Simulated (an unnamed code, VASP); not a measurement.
**One calculation of HfGa2Te3, two programs**

```
Hf Ga Te
1.0
     4.06892    0.00000    0.00000
     0.00000    4.06892    0.00000
     0.00000    0.00000    9.15923
Hf Ga Te
1 2 3
Direct
  0.50000 0.50000 0.00000
  0.50000 0.00000 0.70431
  0.00000 0.50000 0.29569
  0.50000 0.00000 0.35057
  0.00000 0.50000 0.64943
  0.00000 0.00000 0.00000
```

Change from the starting cell: species swapped into the Hf2Sb3Pd type (P-4m2, No. 115).

Alike in both runs: functional PBE; k mesh 4 × 4 × 2; occupations gaussian, width 0.1 eV; no spin polarisation.

The unnamed code relaxed the structure, and its values are those at the end. VASP's run is a single point on that final structure, the one shown.

|  | VASP | unnamed code |
| --- | --- | --- |
| version | VASP 6.6.1 | unnamed code |
| potentials or method | VASP PAW PBE potentials, release 64 (Hf_pv, Ga_d, Te) | scalar-relativistic, plane waves, PAW |
| plane-wave cutoff (eV) | 520 | 420 |
| valence electrons in the cell | 54 | 100 |

```tsv
	VASP	unnamed code	unnamed code less VASP
gap on the k mesh at the Fermi level (eV)	none	none	-
pressure (GPa)	-0.1	0.0	+0.10
rms of the force components (eV/Å)	0.009	0.010	+0.0007
```

A gap of «none» marks a metal or a gap that the smearing closes. VASP's potentials hold 54 valence electrons a cell and the unnamed code's 100, so a difference there can come from the potentials and not from the codes.

The k mesh is coarse, so the values compare programs but aren't converged. Neither program's run includes spin-orbit coupling.

Run times:

|  | unnamed code | VASP |
| --- | --- | --- |
| wall time | 102 s | not given |
| run on | 1 thread | 1 core |
| processor | Intel Xeon at 2.5 GHz (Skylake/Cascade Lake) | AMD EPYC 9R45 (Zen 5) |
| launch command | `dft run input.yaml --threads 1 --pin off --max-ram 2560MiB --backend cpu --events-out ev --progress --plain --runs-dir out` | `mpirun -np 1 vasp_std > vasp.out` |

Each run was timed once on a shared host, so it is rough. The unnamed code's time covers its whole relaxation, of 5 steps. The unnamed code was a development build. These times show the scale of the cost.
